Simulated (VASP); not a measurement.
Wanted: the native input for a VASP 6.6.1 run.

- Task: relaxation of shape and atoms at fixed volume
- Functional: PBEsol
- Potentials or basis: VASP PAW PBE potentials, release 64 (Se)
- Cutoff: 600 eV
- k mesh: 12 × 12 × 8
- Occupations: gaussian, width 0.02 eV
- Spin: no spin polarisation
- Dipole correction: no
- Further INCAR settings: ALGO = Normal; EDIFF = 1e-06; IBRION = 2; EDIFFG = -0.01; NSW = 50; ISIF = 4

The structure of Se lies in POSCAR:

```
Se
1.0
    4.0006905882      0.0000000000      0.0000000000
   -2.0003452941      3.4646996821      0.0000000000
    0.0000000000      0.0000000000      5.0661960936
Se
3
Direct
    0.2486417164      0.0000000000      0.3333333333
    0.0000000000      0.2486417164      0.6666666667
    0.7513582836      0.7513582836      0.0000000000
```

The input as run:

INCAR

```
ALGO = Normal ; EDIFF = 1E-6
EDIFFG = -0.01 ; ENCUT = 600
GGA = PS ; IBRION = 2
ISIF = 4 ; ISMEAR = 0
LASPH = T ; LCHARG = F
LREAL = F ; LWAVE = F
NELM = 60 ; NSW = 50
PREC = Accurate ; SIGMA = 0.02
```

KPOINTS

```
k-points
0
Gamma
  12 12 8
```

Potentials or basis: VASP PAW PBE potentials, release 64 (Se).

Launch:

```console
$ cat potpaw_PBE.64/Se/POTCAR > POTCAR
$ mpirun -np 1 vasp_std > vasp.out
```

Results of the run:

The energy gained by relaxing is 4.1 meV/atom. The ionic steps are 7, the pressure after relaxing is 0.8 GPa and the largest force after relaxing is 0.004 eV/Å. The band gap on the k mesh is 0.32 eV.

Caveat: the PAW data sets were made with another functional, which shifts forces and pressure a little.

It took 2.4 min on 1 thread of AMD EPYC 9R45 96-Core Processor (Zen 5), on a shared host, peak memory 0.25 GiB.
